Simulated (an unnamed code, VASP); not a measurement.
## One calculation of Se, two programs

```
Se
1.0
     4.35517    0.00000    0.00000
    -2.17758    3.77169    0.00000
     0.00000    0.00000    4.94945
Se
3
Direct
  0.21700 0.00000 0.16667
  0.00000 0.21700 0.83333
  0.78300 0.78300 0.50000
```

Alike in both runs: task electric field gradients; functional PBE; k mesh 8 × 8 × 6; occupations fermi-dirac, width 0.03 eV; no spin polarisation.

|  | VASP | unnamed code |
| --- | --- | --- |
| version | VASP 6.6.1 | unnamed code |
| potentials or method | VASP PAW PBE potentials, release 64 (Se) | PAW with the unnamed code's default frozen-core files, scalar-relativistic |
| plane-wave cutoff (eV) | 520 | 420 |
| valence electrons in the cell | 18 | 48 |

The unnamed code gave:

- gap on the k mesh at the Fermi level (eV): 1.11
- pressure (GPa): 5.5
- traceless stress, the component that is largest in VASP (GPa): 1.84
- rms of the force components (eV/Å): 0.660
- size of Vzz on the site where it differs most (V/Å²): 511.7

Question: What did VASP give for the same quantities?

Answer: gap on the k mesh at the Fermi level (eV): 1.10; pressure (GPa): 5.7; traceless stress, the component that is largest in VASP (GPa): 1.91; rms of the force components (eV/Å): 0.686; size of Vzz on the site where it differs most (V/Å²): 493.1.

Atom by atom the forces differ by 0.025 eV/Å (rms over components). VASP's potentials hold 18 valence electrons a cell and the unnamed code's 48, so a difference there can come from the potentials and not from the codes.

How long it took:

- unnamed code: 33 s of wall time on 1 thread of an Intel Xeon 6975P-C (Granite Rapids), started by `dft run input.yaml --threads 1 --pin off --max-ram 4096MiB --backend cpu --events-out ev --progress --plain --runs-dir out`.

Each time is that of a single run on a host shared with other jobs, which can slow it. A time includes anything else that the run computed. The unnamed code was a development build.
